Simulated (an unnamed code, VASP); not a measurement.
# YTl4P: VASP beside the unnamed code

```
Y Tl P
1.0
     5.87598    0.00000    0.00000
    -2.93799    5.08875    0.00000
     0.00000    0.00000    5.85263
Y Tl P
1 4 1
Direct
  0.00000 0.00000 0.50000
  0.33333 0.66667 0.50000
  0.66667 0.33333 0.50000
  0.33333 0.66667 0.00000
  0.66667 0.33333 0.00000
  0.00000 0.00000 0.00000
```

Alike in both runs: functional PBE; k mesh 3 × 3 × 3; occupations gaussian, width 0.2 eV; no spin polarisation.

The unnamed code relaxed the structure, and its values are those at the end. VASP's run is a single point on that final structure, the one shown.

```csv
,VASP,unnamed code
version,VASP 6.6.1,unnamed code
potentials or method,"VASP PAW PBE potentials, release 64 (Y_sv, Tl_d, P)","scalar-relativistic, plane waves, PAW"
plane-wave cutoff (eV),500,420
valence electrons in the cell,68,68
```

|  | VASP | unnamed code | unnamed code less VASP |
| --- | --- | --- | --- |
| gap on the k mesh at the Fermi level (eV) | none | none | - |
| pressure (GPa) | 0.0 | 0.0 | +0.05 |

A gap of «none» marks a metal or a gap that the smearing closes. The functional is the same, so the differences come from potentials, cutoffs and numerics.

The k mesh is coarse, so the values compare programs but aren't converged. Spin-orbit coupling is off throughout.

Cost of the runs:

|  | VASP | unnamed code |
| --- | --- | --- |
| wall time | not given | 33 s |
| run on | 1 core | 1 thread |
| processor | Intel Xeon 8259CL | Intel Xeon at 2.7 GHz |
| launch command | `mpirun -np 1 vasp_std > vasp.out` | `dft run input.yaml --threads 1 --pin off --max-ram 2560MiB --backend cpu --events-out ev --progress --plain --runs-dir out` |

Each time is that of a single run on a host shared with other jobs, which can slow it. The unnamed code's time covers its whole relaxation, of 6 steps. The unnamed code was a development build.
